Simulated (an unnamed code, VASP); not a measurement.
One calculation of YN, two programs

Contents of INCAR:

```
SYSTEM = YN
PREC = Accurate ; ENCUT = 600
EDIFF = 1E-6 ; ISMEAR = 0
SIGMA = 0.01 ; LREAL = .False.
LASPH = .True. ; NELM = 120
ALGO = Normal ; ISIF = 2
LWAVE = .False. ; LCHARG = .True.
GGA = PE ; LELF = .True.
LVHAR = .True. ; NBANDS = 15
GGA_COMPAT = .False.
```

Contents of KPOINTS:

```
Automatic mesh
0
Gamma
  6 6 6
  0 0 0
```

File POSCAR:

```
YN
1.0
    0.0000000000      2.7334777457      2.7334777457
    2.7334777457      0.0000000000      2.7334777457
    2.7334777457      2.7334777457      0.0000000000
Y N
1 1
Direct
    0.0000000000      0.0000000000      0.0000000000
    0.7500000000      0.7500000000      0.7500000000
```

Input for the unnamed code:

```yaml
crystal:
  lattice:
    - [0.0, 2.7334777457284605, 2.7334777457284605]
    - [2.7334777457284605, 0.0, 2.7334777457284605]
    - [2.7334777457284605, 2.7334777457284605, 0.0]
  atoms:
    - { symbol: "Y", position: [0.0, 0.0, 0.0] }
    - { symbol: "N", position: [0.75, 0.75, 0.75] }
basis:
  ecutwfc: 500.0
kpoints:
  mp_grid:
    grid: [6, 6, 6]
hamiltonian:
  xc: pbe
  pseudopotentials:
    kind: paw
scf:
  convergence:
    dr2_threshold: 1.0e-07
  occupations:
    method: fixed
output:
  stress: true
```

Alike in both runs: task single point; functional PBE; k mesh 6 × 6 × 6; no spin polarisation.

```csv
,VASP,unnamed code
version,VASP 6.6.1,unnamed code
potentials or method,"VASP PAW PBE potentials, release 64 (Y_sv, N), cutoff 600 eV","plane waves, PAW"
occupations,"gaussian, width 0.01 eV",fixed
valence electrons in the cell,16,16
```

|  | VASP | unnamed code | unnamed code less VASP |
| --- | --- | --- | --- |
| pressure (GPa) | -9.8 | -9.6 | +0.17 |

The unnamed code's warnings: stress scf threshold loose.
